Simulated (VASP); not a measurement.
# HC8 in VASP: single point with PBEsol

Aim: the single point of HC8 with PBEsol.

Everything below comes from runs of VASP 6.6.1. Logs are shortened: lines on timing, memory, paths and dates and some standing lists are left out, and cuts for length are marked.

### 1 The cell of the first run

The cell holds a slab with vacuum, 9 atoms: a = 2.513 Å, b = 2.513 Å, c = 27.563 Å, α = 90.00°, β = 90.00°, γ = 120.00°.

### 2 Single point, PBEsol

Contents of INCAR:

```
SYSTEM = HC8
PREC = Accurate
ENCUT = 520
EDIFF = 1E-6
ISMEAR = 0
SIGMA = 0.05
LREAL = .FALSE.
LASPH = .TRUE.
NELM = 120
ALGO = Normal
ISIF = 2
LWAVE = .FALSE.
LCHARG = .TRUE.
LDIPOL = .TRUE.
IDIPOL = 3
DIPOL = 0.5 0.5 0.361
GGA = PS
LELF = .TRUE.
LVHAR = .TRUE.
LVACPOTAV = .TRUE.
NBANDS = 26
GGA_COMPAT = .FALSE.
NELMDL = -8
```

Contents of KPOINTS:

```
Automatic mesh
0
G
  15 15 1
  0 0 0
```

Contents of POSCAR:

```
HC8
1.0
    2.5128226529      0.0000000288      0.0000000000
   -1.2564113514      2.1761682382      0.0000000000
    0.0000000000      0.0000000000     27.5628969903
C H
8 1
Direct
    1.0000000000      0.0000000000      0.2589827118
    0.6666666667      0.3333333333      0.2765512036
    0.6666666667      0.3333333333      0.3326734016
    0.3333333333      0.6666666667      0.3511663116
    0.3333333333      0.6666666667      0.4072301466
    0.0000000000      0.0000000000      0.4254815888
    0.0000000000      0.0000000000      0.4826436139
    0.6666666667      0.3333333333      0.4994936570
    1.0000000000      0.0000000000      0.2185718479
```

Potentials or basis: VASP PAW PBE potentials, release 64 (C, H).

On the command line:

```
$ cat potpaw_PBE.64/C/POTCAR potpaw_PBE.64/H/POTCAR > POTCAR
$ mpirun -np 1 vasp_std > vasp.out
```

OUTCAR:

```text
SYSTEM = HC8
   PREC = Accurate
   ENCUT = 520
   EDIFF = 1E-6
   ISMEAR = 0
   LREAL = .FALSE.
   LASPH = .TRUE.
   NELM = 120
   ISIF = 2
   GGA = PS
   NELMDL = -8

 ion  position               nearest neighbor table
   1  0.000  0.000  0.259-   9 1.11   2 1.53   2 1.53   2 1.53
   2  0.667  0.333  0.277-   1 1.53   1 1.53   1 1.53   3 1.55
   3  0.667  0.333  0.333-   4 1.54   4 1.54   4 1.54   2 1.55
   4  0.333  0.667  0.351-   3 1.54   3 1.54   3 1.54   5 1.55
   5  0.333  0.667  0.407-   6 1.54   6 1.54   6 1.54   4 1.55
   6  0.000  0.000  0.425-   5 1.54   5 1.54   5 1.54   7 1.58
   7  0.000  0.000  0.483-   8 1.52   8 1.52   8 1.52   6 1.58
   8  0.667  0.333  0.499-   7 1.52   7 1.52   7 1.52
   9  0.000  0.000  0.219-   1 1.11

  LATTYP: Found a hexagonal cell.
 ALAT       =     2.5128226529
 C/A-ratio  =    10.9688986441

  Lattice vectors:

 A1 = (   2.5128226529,   0.0000000288,   0.0000000000)
 A2 = (  -1.2564113514,   2.1761682382,   0.0000000000)
 A3 = (   0.0000000000,   0.0000000000,  27.5628969903)

Analysis of symmetry for initial positions (statically):
=====================================================================
 Subroutine PRICEL returns:
 Original cell was already a primitive cell.

 Routine SETGRP: Setting up the symmetry group for a
 hexagonal supercell.

 Subroutine GETGRP returns: Found  6 space group operations
 (whereof  6 operations were pure point group operations)
 out of a pool of 24 trial point group operations.

The static configuration has the point symmetry C_3v.

Analysis of symmetry for dynamics (positions and initial velocities):
=====================================================================
 Subroutine PRICEL returns:
 Original cell was already a primitive cell.

 Routine SETGRP: Setting up the symmetry group for a
 hexagonal supercell.

 Subroutine GETGRP returns: Found  6 space group operations
 (whereof  6 operations were pure point group operations)
 out of a pool of 24 trial point group operations.

The dynamic configuration has the point symmetry C_3v.

 Subroutine INISYM returns: Found  6 space group operations
 (whereof  6 operations are pure point group operations),
 and found     1 'primitive' translations

----------------------------------------------------------------------------------------

                                     Primitive cell

  volume of cell :     150.7229

  direct lattice vectors                    reciprocal lattice vectors
     2.512822653  0.000000029  0.000000000     0.397958842  0.229761651  0.000000000
    -1.256411351  2.176168238  0.000000000    -0.000000005  0.459523292  0.000000000
     0.000000000  0.000000000 27.562896990     0.000000000  0.000000000  0.036280657

  length of vectors
     2.512822653  2.512822653 27.562896990     0.459523292  0.459523292  0.036280657

  position of ions in fractional coordinates (direct lattice)
     0.000000000  0.000000000  0.258982712
     0.666666667  0.333333333  0.276551204
     0.666666667  0.333333333  0.332673402
     0.333333333  0.666666667  0.351166312
     0.333333333  0.666666667  0.407230147
     0.000000000  0.000000000  0.425481589
     0.000000000  0.000000000  0.482643614
     0.666666667  0.333333333  0.499493657
     0.000000000  0.000000000  0.218571848

  ion indices of the primitive-cell ions
   primitive index   ion index
                 1           1
                 2           2
                 3           3
                 4           4
                 5           5
                 6           6
                 7           7
                 8           8
                 9           9

----------------------------------------------------------------------------------------

 KPOINTS: Automatic mesh

Automatic generation of k-mesh.
 Grid dimensions read from file:
 generate k-points for:   15   15    1

 Generating k-lattice:

  Cartesian coordinates                     Fractional coordinates (reciprocal lattice)
     0.026530589  0.015317443  0.000000000     0.066666667 -0.000000000  0.000000000
    -0.000000000  0.030634886  0.000000000     0.000000000  0.066666667  0.000000000
     0.000000000  0.000000000  0.036280657     0.000000000  0.000000000  1.000000000

  Length of vectors
     0.030634886  0.030634886  0.036280657

  Shift w.r.t. Gamma in fractional coordinates (k-lattice)
     0.000000000  0.000000000  0.000000000

 Subroutine IBZKPT returns following result:
 ===========================================

 Found     27 irreducible k-points:

 Following reciprocal coordinates:
            Coordinates               Weight
  0.000000  0.000000  0.000000      1.000000
  0.066667  0.000000  0.000000      6.000000
  0.133333  0.000000  0.000000      6.000000
  0.200000  0.000000  0.000000      6.000000
  0.266667  0.000000  0.000000      6.000000
  0.333333  0.000000  0.000000      6.000000
[... 16 lines left out ...]
  0.333333  0.200000  0.000000     12.000000
  0.400000  0.200000  0.000000      6.000000
 [... further k-points ...]
   k-points           NKPTS =     27   k-points in BZ     NKDIM =     27   number of bands    NBANDS=     26
   number of dos      NEDOS =    301   number of ions     NIONS =      9
   total plane-waves  NPLWV =  84000
   dimension x,y,z NGX =    20 NGY =   20 NGZ =  210
   dimension x,y,z NGXF=    40 NGYF=   40 NGZF=  420
   ions per type =               8   1
   NGX,Y,Z   is equivalent  to a cutoff of  13.23, 13.23, 12.67 a.u.
   NGXF,Y,Z  is equivalent  to a cutoff of  26.46, 26.46, 25.33 a.u.
 SYSTEM =  HC8
   PREC   = accura    normal or accurate (medium, high low for compatibility)
   ISTART =      0    job   : 0-new  1-cont  2-samecut
   ICHARG =      2    charge: 1-file 2-atom 10-const
   ISPIN  =      1    spin polarized calculation?
   LNONCOLLINEAR =      F non collinear calculations
   LSORBIT =      F    spin-orbit coupling
   LASPH  =      T    aspherical Exc in radial PAW
   ENCUT  =  520.0 eV  38.22 Ry    6.18 a.u.   4.67  4.67 51.25*2*pi/ulx,y,z
   NELM   =    120;   NELMIN=  2; NELMDL= -8     # of ELM steps
   EDIFF  = 0.1E-05   stopping-criterion for ELM
   LREAL  =      F    real-space projection
   EDIFFG = 0.1E-04   stopping-criterion for IOM
   NSW    =      0    number of steps for IOM
   IBRION =     -1    ionic relax: 0-MD 1-quasi-New 2-CG
   NFREE  =      0    steps in history (QN), initial steepest desc. (CG)
   ISIF   =      2    stress and relaxation
   ISYM   =      2    0-nonsym 1-usesym 2-fastsym
   POTIM  = 0.5000    time-step for ionic-motion
   TEBEG  =    0.0;   TEEND  =   0.0 temperature during run
   PSTRESS=    0.0 pullay stress
   NELECT =      33.0000    total number of electrons
   NUPDOWN=      -1.0000    fix difference up-down
   EMIN   =  10.00;   EMAX   =-10.00  energy-range for DOS
   EFERMI =   0.00;   METHOD = LEGACY
   ISMEAR =     0;   SIGMA  =   0.05  broadening in eV -4-tet -1-fermi 0-gaus
   EFERMI_NEDOS =   21; number of points for ismear=-14 and -15
   IALGO  =     38    algorithm
   IMIX   =      4    mixing-type and parameters
     AMIX     =   0.40;   BMIX     =  1.00
     AMIX_MAG =   1.60;   BMIX_MAG =  1.00
  volume/ion in A,a.u.               =      16.75       113.01
  Fermi-wavevector in a.u.,A,eV,Ry     =   0.986703  1.864598 13.246397  0.973583
  Thomas-Fermi vector in A             =   2.118103
   LORBIT       =      0    0 simple, 1 ext, 2 COOP (PROOUT), +10 PAW based schemes
   GGA     = PS    functional components
   LHFCALC =     F    Hartree Fock is set to
   AEXX    =    0.0000 exact exchange contribution
   IVDW    =     0    specifies the selected vdW correction
   LEPSILON=     F    determine dielectric tensor
   LRPA    =     F    only Hartree local field effects (RPA)
 non-spin polarized calculation
 Gauss-broadening in eV      SIGMA  =   0.05
  energy-cutoff  :      520.00
  volume of cell :      150.72
 maximum number of plane-waves:      4099
 NGX is ok and might be reduce to    20

 number of electron      33.0000000 magnetization

 dipolmoment           0.000000      0.000000      0.111115 electrons x Angstroem

 Free energy of the ion-electron system (eV)
  ---------------------------------------------------
  ext. energy  EPLUGINS =         0.00000000
  ---------------------------------------------------
  free energy    TOTEN  =       -78.16680934 eV

  energy without entropy =      -78.15936492  energy(sigma->0) =      -78.16308713

 E-fermi :   0.9219     XC(G=0):  -4.8433

 val. band max:        0.8942321431   @ k =   0.3333   0.1333   0.0000
 cond. band min:       0.9365755476   @ k =   0.2667   0.2000   0.0000
 fundamental gap:      0.0423434045
 Fermi energy:         0.9218973109

 k-point     1 :       0.0000    0.0000    0.0000
  band No.  band energies     occupation
      1     -21.7624      2.00000
      2     -20.4990      2.00000
      3     -18.7547      2.00000
      4     -16.7601      2.00000
      5     -12.7023      2.00000
      6      -9.6526      2.00000
[... 18 lines left out ...]
     25       6.6294      0.00000
     26       7.0694      0.00000

 k-point     2 :       0.0667    0.0000    0.0000
  band No.  band energies     occupation
      1     -21.6523      2.00000
      2     -20.3902      2.00000
      3     -18.6485      2.00000
      4     -16.6586      2.00000
      5     -12.6032      2.00000
      6      -9.5661      2.00000
[... 18 lines left out ...]
     25       6.7676      0.00000
     26       7.0464      0.00000

 k-point     3 :       0.1333    0.0000    0.0000
  band No.  band energies     occupation
      1     -21.3227      2.00000
      2     -20.0648      2.00000
      3     -18.3308      2.00000
      4     -16.3551      2.00000
      5     -12.3113      2.00000
      6      -9.3147      2.00000
[... 18 lines left out ...]
     25       6.9267      0.00000
     26       7.4846      0.00000

 k-point     4 :       0.2000    0.0000    0.0000
  band No.  band energies     occupation
      1     -20.7759      2.00000
      2     -19.5254      2.00000
      3     -17.8050      2.00000
      4     -15.8531      2.00000
      5     -11.8479      2.00000
      6      -8.9373      2.00000
[... 18 lines left out ...]
     25       7.4912      0.00000
     26       7.5497      0.00000

 k-point     5 :       0.2667    0.0000    0.0000
  band No.  band energies     occupation
      1     -20.0165      2.00000
      2     -18.7776      2.00000
      3     -17.0784      2.00000
      4     -15.1617      2.00000
      5     -11.2935      2.00000
      6      -8.9856      2.00000
[... 18 lines left out ...]
     25       8.1375      0.00000
     26       8.2287      0.00000

 k-point     6 :       0.3333    0.0000    0.0000
  band No.  band energies     occupation
      1     -19.0533      2.00000
      2     -17.8327      2.00000
      3     -16.1690      2.00000
      4     -14.3085      2.00000
      5     -11.2774      2.00000
      6     -10.4796      2.00000
[... 427 lines left out ...]
 k-point    21 :       0.2000    0.2000    0.0000
  band No.  band energies     occupation
      1     -18.8412      2.00000
      2     -17.6237      2.00000
      3     -15.9646      2.00000
      4     -14.1084      2.00000
      5     -10.9176      2.00000
      6      -9.5998      2.00000
[... 18 lines left out ...]
     25       9.1723      0.00000
     26       9.4309      0.00000

 k-point    22 :       0.2667    0.2000    0.0000
  band No.  band energies     occupation
      1     -17.7982      2.00000
      2     -16.6095      2.00000
      3     -15.0098      2.00000
      4     -13.2495      2.00000
      5     -11.6370      2.00000
      6     -10.8681      2.00000
[... 18 lines left out ...]
     25       9.2580      0.00000
     26      10.0522      0.00000

 k-point    23 :       0.3333    0.2000    0.0000
  band No.  band energies     occupation
      1     -16.6025      2.00000
      2     -15.4989      2.00000
      3     -14.1816      2.00000
      4     -13.0888      2.00000
      5     -12.2408      2.00000
      6     -11.8080      2.00000
[... 18 lines left out ...]
     25       9.7969      0.00000
     26      10.2196      0.00000

 k-point    24 :       0.4000    0.2000    0.0000
  band No.  band energies     occupation
      1     -15.5769      2.00000
      2     -15.1409      2.00000
      3     -14.2208      2.00000
      4     -13.3429      2.00000
      5     -12.4307      2.00000
      6     -11.9736      2.00000
[... 18 lines left out ...]
     25      10.0545      0.00000
     26      10.4710      0.00000

 [... further k-points ...]

------------------------ aborting loop because EDIFF is reached ----------------------------------------

  FORCE on cell =-STRESS in cart. coord.  units (eV):
  Direction    XX          YY          ZZ          XY          YZ          ZX
  --------------------------------------------------------------------------------------
  -------------------------------------------------------------------------------------
  Total        0.3005316      0.3005316     -1.2474137     -0.0000000      0.0000000      0.0000000
  in kB        3.1946370      3.1946370    -13.2599511     -0.0000000      0.0000000      0.0000000
  external PRESSURE =      -2.2902257 kB  Pullay stress =       0.0000000 kB

 VOLUME and BASIS-vectors are now :
 -----------------------------------------------------------------------------
  energy-cutoff  :      520.00
  volume of cell :      150.72
      direct lattice vectors                 reciprocal lattice vectors
     2.512822653  0.000000029  0.000000000     0.397958842  0.229761651  0.000000000
    -1.256411351  2.176168238  0.000000000    -0.000000005  0.459523292  0.000000000
     0.000000000  0.000000000 27.562896990     0.000000000  0.000000000  0.036280657

 POSITION                                       TOTAL-FORCE (eV/Angst)
 -----------------------------------------------------------------------------------
      0.00000      0.00000      7.13831         0.000000     -0.000000     -0.018538
      1.25641      0.72539      7.62255         0.000000     -0.000000      0.003816
      1.25641      0.72539      9.16944         0.000000      0.000000     -0.005320
     -0.00000      1.45078      9.67916        -0.000000     -0.000000     -0.044033
     -0.00000      1.45078     11.22444        -0.000000      0.000000      0.216742
      0.00000      0.00000     11.72751        -0.000000      0.000000     -0.238354
      0.00000      0.00000     13.30306        -0.000000      0.000000      3.559828
      1.25641      0.72539     13.76749         0.000000     -0.000000     -3.444697
      0.00000      0.00000      6.02447        -0.000000      0.000000     -0.029444
 -----------------------------------------------------------------------------------
    total drift:                               -0.000000     -0.000000     -0.000590

  FREE ENERGIE OF THE ION-ELECTRON SYSTEM (eV)
  ---------------------------------------------------
  free  energy   TOTEN  =       -78.1668093366 eV

  energy  without entropy=      -78.1593649236  energy(sigma->0) =      -78.16308713

 vacuum level on the upper side and lower side of the slab         6.308         2.630
```

It took 4.6 min on 1 thread of Intel Xeon 8481C, shared host; peak memory 0.3 GiB.

What came out:

| Quantity | Value |
| --- | --- |
| Free energy | -78.1668 eV |
| Largest force | 3.560 eV/Å |
| Band gap on the k mesh | zero (an odd number of electrons rules out a gap without spin polarisation) |

Forces in eV/Å, atoms in the order of the input:
```
C    0.000  0.000 -0.019
C    0.000  0.000  0.004
C    0.000  0.000 -0.005
C    0.000  0.000 -0.044
C    0.000  0.000  0.217
C    0.000  0.000 -0.238
C    0.000  0.000  3.560
C    0.000  0.000 -3.445
H    0.000  0.000 -0.029
```

Caveat: the PAW data sets were made with another functional, which shifts forces and pressure a little; an odd number of electrons without spin polarisation forces a metal; a magnetic or distorted state may lie lower.

The gap in the log of VASP goes by the Fermi energy; the results here count the filled bands.